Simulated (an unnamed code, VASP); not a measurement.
**B3As5 in VASP and in the unnamed code**

```
B As
1.0
     3.60500    2.08135    2.94333
    -3.60500    2.08135    2.94333
     0.00000   -4.16270    2.94333
B As
3 5
Direct
  0.50000 0.00000 0.50000
  0.50000 0.50000 0.00000
  0.00000 0.50000 0.50000
  0.13000 0.13000 0.13000
  0.25000 0.75000 0.25000
  0.75000 0.25000 0.25000
  0.25000 0.25000 0.75000
  0.73000 0.73000 0.73000
```

Alike in both runs: task relaxation of cell and atoms; functional PBE; k mesh 3 × 3 × 3; occupations gaussian, width 0.2 eV; no spin polarisation.

```csv
,VASP,unnamed code
version,VASP 6.6.1,unnamed code
potentials or method,"VASP PAW PBE potentials, release 64 (B, As)","scalar-relativistic, plane waves, PAW"
plane-wave cutoff (eV),500,420
valence electrons in the cell,34,84
```

The unnamed code gave:

```
gap on the k mesh at the Fermi level, each at its own relaxed structure (eV)  : none
relaxed volume (Å³/atom)                                                      : 16.38
relaxed length of the cell vector where the two differ most in proportion (Å) : 5.081
```

**Question.** What did VASP give for the same quantities?

**Answer.** gap on the k mesh at the Fermi level, each at its own relaxed structure (eV): none; relaxed volume (Å³/atom): 16.56; relaxed length of the cell vector where the two differ most in proportion (Å): 5.103.

A gap of «none» marks a metal or a gap that the smearing closes. VASP's potentials hold 34 valence electrons a cell and the unnamed code's 84, so a difference there can come from the potentials and not from the codes.

The k mesh is coarse, so the values compare programs but aren't converged.

Time and hardware:

- unnamed code: 25 s of wall time on 1 thread of an Intel Xeon 6975P-C (Granite Rapids), started by `dft run input.yaml --threads 1 --pin off --max-ram 2560MiB --backend cpu --events-out ev --progress --plain --runs-dir out`.

Each time is that of a single run on a shared host, so it is rough. The unnamed code's time covers its whole relaxation, of 10 steps. The unnamed code was a development build.
